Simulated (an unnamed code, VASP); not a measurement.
**One calculation of Rh, two programs**

```
Rh
1.0
     2.72569    0.00000    0.00000
    -1.36284    2.36051    0.00000
     0.00000    0.00000    8.54175
Rh
4
Cartesian
  0.0000 0.0000 0.0000
  0.0000 1.5737 2.1354
  0.0000 0.0000 4.2709
  1.3628 0.7868 6.4063
```

Alike in both runs: task single point; functional r2SCAN; k mesh 24 × 24 × 6; occupations gaussian, width 0.15 eV; no spin polarisation.

|  | VASP | unnamed code |
| --- | --- | --- |
| version | VASP 6.6.1 | unnamed code |
| potentials or method | VASP PAW PBE potentials, release 64 (Rh_pv) | scalar-relativistic, plane waves, PAW |
| plane-wave cutoff (eV) | 520 | 500 |
| valence electrons in the cell | 60 | 68 |

|  | VASP | unnamed code | unnamed code less VASP |
| --- | --- | --- | --- |
| gap on the k mesh at the Fermi level (eV) | none | none | - |
| pressure (GPa) | 1.9 | 0.7 | -1.23 |
| traceless stress, the component that is largest in VASP (GPa) | 9.20 | 9.06 | -0.135 |

VASP's potentials were made for PBE, not for r2SCAN. A gap of «none» marks a metal or a gap that the smearing closes. The functional is the same, so the differences come from potentials, cutoffs and numerics. VASP's potentials hold 60 valence electrons a cell and the unnamed code's 68, so a difference there can come from the potentials and not from the codes.

Run times:

|  | VASP | unnamed code |
| --- | --- | --- |
| wall time | not given | 43 s |
| run on | 1 core | 1 thread |
| processor | Intel Xeon 8259CL | Intel Xeon at 2.7 GHz |
| launch command | `mpirun -np 1 vasp_std > vasp.out` | `dft run input.yaml --threads 1 --pin off --max-ram 2560MiB --backend cpu --events-out ev --progress --plain --runs-dir out` |

Each time is that of a single run on a host shared with other jobs, which can slow it. A time includes anything else that the run computed. The unnamed code was a development build.
